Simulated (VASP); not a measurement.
# KTaO3 (Pm-3m) in VASP: a series of runs

The runs below take KTaO3 through single point, with PBE+D3(BJ).

Program: VASP 6.6.1. These are calculated values, not measurements. Logs are shortened: lines on timing, memory, paths and dates and some standing lists are left out, and cuts for length are marked.

## (1) The cell of the first run

Symmetry: Pm-3m, No. 221, cubic system. Conventional cell: a = 4.002 Å, b = 4.002 Å, c = 4.002 Å, α = 90.00°, β = 90.00°, γ = 90.00°. Within 3.7 Å of K (site symmetry m-3m) lie 12 O at 2.83 Å and 8 Ta at 3.47 Å. Within 2.7 Å of Ta (site symmetry m-3m) lie 6 O at 2.00 Å. Within 2.7 Å of O (site symmetry 4/mmm) lie 2 Ta at 2.00 Å.

## (2) Single point, PBE+D3(BJ)

Contents of INCAR:

```
PREC = Accurate
ENCUT = 600
EDIFF = 1E-6
ISMEAR = 0
SIGMA = 0.01
LREAL = False
LASPH = True
NELM = 120
ALGO = Normal
ISIF = 2
LWAVE = False
LCHARG = False
GGA = PE
IVDW = 12
NBANDS = 27
GGA_COMPAT = False
```

Contents of KPOINTS:

```
regular mesh
0
Gamma
  5 5 5
```

Contents of POSCAR:

```
KTaO3
1.0
    4.0015502635      0.0000000000      0.0000000000
    0.0000000000      4.0015502635      0.0000000000
    0.0000000000      0.0000000000      4.0015502635
K Ta O
1 1 3
Direct
    0.5000000000      0.5000000000      0.5000000000
    0.0000000000      0.0000000000      0.0000000000
    0.5000000000      0.0000000000      0.0000000000
    0.0000000000      0.5000000000      0.0000000000
    0.0000000000      0.0000000000      0.5000000000
```

Potentials or basis: VASP PAW PBE potentials, release 64 (K_sv, Ta_pv, O).

Run with:

```console
$ cat potpaw_PBE.64/K_sv/POTCAR potpaw_PBE.64/Ta_pv/POTCAR potpaw_PBE.64/O/POTCAR > POTCAR
$ mpirun -np 1 vasp_std > vasp.out
```

OUTCAR:

```text
PREC = Accurate
   ENCUT = 600
   EDIFF = 1E-6
   ISMEAR = 0
   LREAL = False
   LASPH = True
   NELM = 120
   ISIF = 2
   GGA = PE
   IVDW = 12
 IVDW          = 12

 ion  position               nearest neighbor table
   1  0.500  0.500  0.500-   3 2.83   4 2.83   5 2.83   3 2.83   4 2.83   3 2.83   5 2.83   3 2.83
                             4 2.83   5 2.83   4 2.83   5 2.83   2 3.47   2 3.47   2 3.47   2 3.47
   2  0.000  0.000  0.000-   3 2.00   4 2.00   5 2.00   5 2.00   4 2.00   3 2.00   1 3.47   1 3.47
                             1 3.47   1 3.47   1 3.47   1 3.47   1 3.47   1 3.47
   3  0.500  0.000  0.000-   2 2.00   2 2.00   1 2.83   1 2.83   1 2.83   1 2.83
   4  0.000  0.500  0.000-   2 2.00   2 2.00   1 2.83   1 2.83   1 2.83   1 2.83
   5  0.000  0.000  0.500-   2 2.00   2 2.00   1 2.83   1 2.83   1 2.83   1 2.83

  LATTYP: Found a simple cubic cell.
 ALAT       =     4.0015502635

  Lattice vectors:

 A1 = (   4.0015502635,   0.0000000000,   0.0000000000)
 A2 = (   0.0000000000,   4.0015502635,   0.0000000000)
 A3 = (   0.0000000000,   0.0000000000,   4.0015502635)

Analysis of symmetry for initial positions (statically):
=====================================================================
 Subroutine PRICEL returns:
 Original cell was already a primitive cell.

 Routine SETGRP: Setting up the symmetry group for a
 simple cubic supercell.

 Subroutine GETGRP returns: Found 48 space group operations
 (whereof 48 operations were pure point group operations)
 out of a pool of 48 trial point group operations.

The static configuration has the point symmetry O_h .

Analysis of symmetry for dynamics (positions and initial velocities):
=====================================================================
 Subroutine PRICEL returns:
 Original cell was already a primitive cell.

 Routine SETGRP: Setting up the symmetry group for a
 simple cubic supercell.

 Subroutine GETGRP returns: Found 48 space group operations
 (whereof 48 operations were pure point group operations)
 out of a pool of 48 trial point group operations.

The dynamic configuration has the point symmetry O_h .

 Subroutine INISYM returns: Found 48 space group operations
 (whereof 48 operations are pure point group operations),
 and found     1 'primitive' translations

----------------------------------------------------------------------------------------

                                     Primitive cell

  volume of cell :      64.0744

  direct lattice vectors                    reciprocal lattice vectors
[... 82 lines left out ...]
   IBRION =     -1    ionic relax: 0-MD 1-quasi-New 2-CG
   NFREE  =      0    steps in history (QN), initial steepest desc. (CG)
   ISIF   =      2    stress and relaxation
   ISYM   =      2    0-nonsym 1-usesym 2-fastsym
   POTIM  = 0.5000    time-step for ionic-motion
   TEBEG  =    0.0;   TEEND  =   0.0 temperature during run
   PSTRESS=    0.0 pullay stress
   NELECT =      38.0000    total number of electrons
   NUPDOWN=      -1.0000    fix difference up-down
   EMIN   =  10.00;   EMAX   =-10.00  energy-range for DOS
   EFERMI =   0.00;   METHOD = LEGACY
   ISMEAR =     0;   SIGMA  =   0.01  broadening in eV -4-tet -1-fermi 0-gaus
   EFERMI_NEDOS =   21; number of points for ismear=-14 and -15
   IALGO  =     38    algorithm
   IMIX   =      4    mixing-type and parameters
     AMIX     =   0.40;   BMIX     =  1.00
     AMIX_MAG =   1.60;   BMIX_MAG =  1.00
  volume/ion in A,a.u.               =      12.81        86.48
  Fermi-wavevector in a.u.,A,eV,Ry     =   1.375438  2.599201 25.739914  1.891830
  Thomas-Fermi vector in A             =   2.500774
   LORBIT       =      0    0 simple, 1 ext, 2 COOP (PROOUT), +10 PAW based schemes
   GGA     = PE    functional components
   LHFCALC =     F    Hartree Fock is set to
   AEXX    =    0.0000 exact exchange contribution
   IVDW    =    12    specifies the selected vdW correction
   LEPSILON=     F    determine dielectric tensor
   LRPA    =     F    only Hartree local field effects (RPA)
 non-spin polarized calculation
 Gauss-broadening in eV      SIGMA  =   0.01
  energy-cutoff  :      600.00
  volume of cell :       64.07
 maximum number of plane-waves:      2158
 NGX is ok and might be reduce to    32

 number of electron      37.9999996 magnetization

 Free energy of the ion-electron system (eV)
  ---------------------------------------------------
  ext. energy  EPLUGINS =         0.00000000
  ---------------------------------------------------
  free energy    TOTEN  =       -41.05375508 eV

  energy without entropy =      -41.05375508  energy(sigma->0) =      -41.05375508

 E-fermi :   1.7131     XC(G=0): -10.8220

 val. band max:        1.6237553756   @ k =   0.4000   0.4000   0.4000
 cond. band min:       3.8846467077   @ k =   0.0000   0.0000   0.0000
 fundamental gap:      2.2608913320
 Fermi energy:         1.7130729745

 k-point     1 :       0.0000    0.0000    0.0000
  band No.  band energies     occupation
      1     -32.4405      2.00000
      2     -32.4405      2.00000
      3     -32.4405      2.00000
      4     -25.5965      2.00000
      5     -15.7819      2.00000
      6     -15.0781      2.00000
[... 289 lines left out ...]
     26      12.9837      0.00000
     27      13.5020      0.00000

------------------------ aborting loop because EDIFF is reached ----------------------------------------

 Edisp (eV)   -1.16862

 E8    (eV) :    -0.5207

  FORCE on cell =-STRESS in cart. coord.  units (eV):
  Direction    XX          YY          ZZ          XY          YZ          ZX
  --------------------------------------------------------------------------------------
  -------------------------------------------------------------------------------------
  Total       0.31905     0.31905     0.31905    -0.00000     0.00000     0.00000
  in kB       7.97789     7.97789     7.97789    -0.00000     0.00000     0.00000
  external pressure =        7.98 kB  Pullay stress =        0.00 kB

 VOLUME and BASIS-vectors are now :
 -----------------------------------------------------------------------------
  energy-cutoff  :      600.00
  volume of cell :       64.07
      direct lattice vectors                 reciprocal lattice vectors
     4.001550264  0.000000000  0.000000000     0.249903146  0.000000000  0.000000000
     0.000000000  4.001550264  0.000000000     0.000000000  0.249903146  0.000000000
     0.000000000  0.000000000  4.001550264     0.000000000  0.000000000  0.249903146

 POSITION                                       TOTAL-FORCE (eV/Angst)
 -----------------------------------------------------------------------------------
      2.00078      2.00078      2.00078         0.000000      0.000000      0.000000
      0.00000      0.00000      0.00000         0.000000      0.000000      0.000000
      2.00078      0.00000      0.00000         0.000000      0.000000      0.000000
      0.00000      2.00078      0.00000         0.000000      0.000000      0.000000
      0.00000      0.00000      2.00078         0.000000      0.000000      0.000000
 -----------------------------------------------------------------------------------
    total drift:                                0.000000      0.000000     -0.000000

  FREE ENERGIE OF THE ION-ELECTRON SYSTEM (eV)
  ---------------------------------------------------
  free  energy   TOTEN  =       -42.2223771620 eV

  energy  without entropy=      -42.2223771620  energy(sigma->0) =      -42.22237716
```

stdout:

```text
POSCAR found type information on POSCAR K TaO
 POSCAR found :  3 types and       5 ions
 scaLAPACK will be used
 LDA part: xc-table for (Slater+PW92), standard interpolation
 POSCAR, INCAR and KPOINTS ok, starting setup
 FFT: planning ... GRIDC
 FFT: planning ... GRID_SOFT
 FFT: planning ... GRID
 WAVECAR not read
 entering main loop
```

It took 23 s on 1 thread of Intel Xeon 8481C, shared host; peak memory 0.19 GiB.

What came out:

| Quantity | Value |
| --- | --- |
| Free energy | -42.2224 eV |
| Pressure | 0.8 GPa |
| Band gap on the k mesh | 2.26 eV (least direct gap 2.78 eV) |
| Dispersion energy per atom | -0.234 eV |

Caveat: three body term missing; spin-orbit coupling is left out, which moves the levels of the heavy elements; an odd mesh through Γ misses points on the zone boundary, where band edges can lie. As with any semilocal functional, this PBE gap is likely too small.

## (3) Single point, PBE+D3(BJ)

This run uses another cell than the first one, of 12.05 Å³/atom.

Contents of INCAR:

```
SYSTEM = KTaO3
PREC = Accurate ; ENCUT = 600
EDIFF = 1E-6 ; ISMEAR = 0
SIGMA = 0.01 ; LREAL = .False.
LASPH = .True. ; NELM = 120
ALGO = Normal ; ISIF = 2
LWAVE = .False. ; LCHARG = .False.
GGA = PE ; IVDW = 12
NBANDS = 27 ; GGA_COMPAT = .False.
```

Contents of KPOINTS:

```
regular mesh
0
Gamma
  5 5 5
  0 0 0
```

Changes to POSCAR since step 2:

```diff
@@ -2,5 +2,5 @@
 1.0
-    4.0015502635      0.0000000000      0.0000000000
-    0.0000000000      4.0015502635      0.0000000000
-    0.0000000000      0.0000000000      4.0015502635
+    3.9206886334      0.0000000000      0.0000000000
+    0.0000000000      3.9206886334      0.0000000000
+    0.0000000000      0.0000000000      3.9206886334
 K Ta O
```

Potentials or basis: VASP PAW PBE potentials, release 64 (K_sv, Ta_pv, O).

Run with:

```console
$ cat potpaw_PBE.64/K_sv/POTCAR potpaw_PBE.64/Ta_pv/POTCAR potpaw_PBE.64/O/POTCAR > POTCAR
$ mpirun -np 1 vasp_std > vasp.out
```

It took 21 s on 1 thread of Intel Xeon 8481C, shared host; peak memory 0.19 GiB.

It converged, with:

| Item | Value |
| --- | --- |
| Free energy | -42.0375 eV |
| Pressure | 14.8 GPa |
| Band gap on the k mesh | 2.40 eV (least direct gap 2.87 eV) |
| Dispersion energy per atom | -0.249 eV |

Levels at points of the mesh, in eV from the valence-band top:
| k point | band 16 | band 17 | band 18 | band 19 | band 20 | band 21 | band 22 | band 23 |
| --- | --- | --- | --- | --- | --- | --- | --- | --- |
| (0.00, 0.00, 0.00) | -1.02 | -0.47 | -0.47 | -0.47 | 2.40 | 2.40 | 2.40 | 7.17 |

Caveat: three body term missing; the cell stands under pressure; spin-orbit coupling is left out, which moves the levels of the heavy elements; an odd mesh through Γ misses points on the zone boundary, where band edges can lie.

## (4) Single point, PBE+D3(BJ)

This run uses another cell than the first one, of 13.20 Å³/atom.

Contents of INCAR:

```
ALGO = Normal
EDIFF = 1E-6
ENCUT = 600
GGA = PE
GGA_COMPAT = False
ISIF = 2
ISMEAR = 0
IVDW = 12
LASPH = True
LCHARG = False
LREAL = False
LWAVE = False
NBANDS = 27
NELM = 120
PREC = Accurate
SIGMA = 0.01
```

Contents of KPOINTS:

```
k-points
0
Gamma
  5 5 5
```

Changes to POSCAR since step 3:

```diff
@@ -2,5 +2,5 @@
 1.0
-    3.9206886334      0.0000000000      0.0000000000
-    0.0000000000      3.9206886334      0.0000000000
-    0.0000000000      0.0000000000      3.9206886334
+    4.0407836503      0.0000000000      0.0000000000
+    0.0000000000      4.0407836503      0.0000000000
+    0.0000000000      0.0000000000      4.0407836503
 K Ta O
```

Run with:

```console
$ cat potpaw_PBE.64/K_sv/POTCAR potpaw_PBE.64/Ta_pv/POTCAR potpaw_PBE.64/O/POTCAR > POTCAR
$ mpirun -np 1 vasp_std > vasp.out
```

Wall time 17 s (1 thread of Intel Xeon 8481C, shared host); peak memory 0.2 GiB.

The run converged. Its results:

| Property | Result |
| --- | --- |
| Free energy | -42.2023 eV |
| Pressure | -4.7 GPa |
| Band gap on the k mesh | 2.19 eV (least direct gap 2.72 eV) |
| Dispersion energy per atom | -0.227 eV |

Levels at points of the mesh, in eV from the valence-band top:
| k point | band 15 | band 16 | band 17 | band 18 | band 19 | band 20 | band 21 | band 22 | band 23 | band 24 |
| --- | --- | --- | --- | --- | --- | --- | --- | --- | --- | --- |
| (0.00, 0.00, 0.00) | -0.89 | -0.89 | -0.53 | -0.53 | -0.53 | 2.19 | 2.19 | 2.19 | 6.42 | 6.42 |

Caveat: three body term missing; the cell stands under tension; spin-orbit coupling is left out, which moves the levels of the heavy elements; an odd mesh through Γ misses points on the zone boundary, where band edges can lie.

## (5) Single point, PBE+D3(BJ)

This run uses another cell than the first one, of 13.58 Å³/atom.

Contents of INCAR:

```
SYSTEM = KTaO3
  PREC = Accurate
  ENCUT = 600
  EDIFF = 1E-6
  ISMEAR = 0
  SIGMA = 0.01
  LREAL = .False.
  LASPH = .True.
  NELM = 120
  ALGO = Normal
  ISIF = 2
  LWAVE = .False.
  LCHARG = .True.
  GGA = PE
  IVDW = 12
  LELF = .True.
  LVHAR = .True.
  NBANDS = 27
  GGA_COMPAT = .False.
```

Contents of KPOINTS:

```
Automatic mesh
0
Gamma
  5 5 5
  0 0 0
```

Changes to POSCAR since step 4:

```diff
@@ -2,5 +2,5 @@
 1.0
-    4.0407836503      0.0000000000      0.0000000000
-    0.0000000000      4.0407836503      0.0000000000
-    0.0000000000      0.0000000000      4.0407836503
+    4.0792696204      0.0000000000      0.0000000000
+    0.0000000000      4.0792696204      0.0000000000
+    0.0000000000      0.0000000000      4.0792696204
 K Ta O
```

Run with:

```console
$ cat potpaw_PBE.64/K_sv/POTCAR potpaw_PBE.64/Ta_pv/POTCAR potpaw_PBE.64/O/POTCAR > POTCAR
$ mpirun -np 1 vasp_std > vasp.out
```

It took 24 s on 1 thread of Intel Xeon 8481C, shared host; peak memory 0.22 GiB.

Results (log left out):

- Free energy: -42.1222 eV
- Pressure: -9.3 GPa
- Band gap on the k mesh: 2.12 eV (least direct gap 2.66 eV)
- Dispersion energy per atom: -0.220 eV

Levels at points of the mesh, in eV from the valence-band top:
| k point | band 16 | band 17 | band 18 | band 19 | band 20 | band 21 | band 22 | band 23 |
| --- | --- | --- | --- | --- | --- | --- | --- | --- |
| (0.00, 0.00, 0.00) | -0.86 | -0.54 | -0.54 | -0.54 | 2.12 | 2.12 | 2.12 | 6.10 |

Caveat: three body term missing; the cell stands under tension; spin-orbit coupling is left out, which moves the levels of the heavy elements; an odd mesh through Γ misses points on the zone boundary, where band edges can lie.

## (6) The runs side by side

```csv
cell,gap on the mesh (eV),pressure (GPa)
"a = 4.002 Å, 5 atoms",2.26,0.8
"a = 3.921 Å, 5 atoms",2.40,14.8
"a = 4.041 Å, 5 atoms",2.19,-4.7
"a = 4.079 Å, 5 atoms",2.12,-9.3
```

Alike in all rows: task single point; level PBE+D3(BJ); potentials or basis VASP PAW PBE potentials, release 64 (K_sv, Ta_pv, O); no spin polarisation; k mesh 5 × 5 × 5; cutoff (eV) 600; smearing gaussian 0.01 eV.

Caveats: three body term missing; spin-orbit coupling is left out, which moves the levels of the heavy elements; an odd mesh through Γ misses points on the zone boundary, where band edges can lie; the cell stands under tension (at least some runs); the cell stands under pressure (at least some runs).

Total energies depend on the potentials used, so only differences within one code and one set of settings carry meaning.
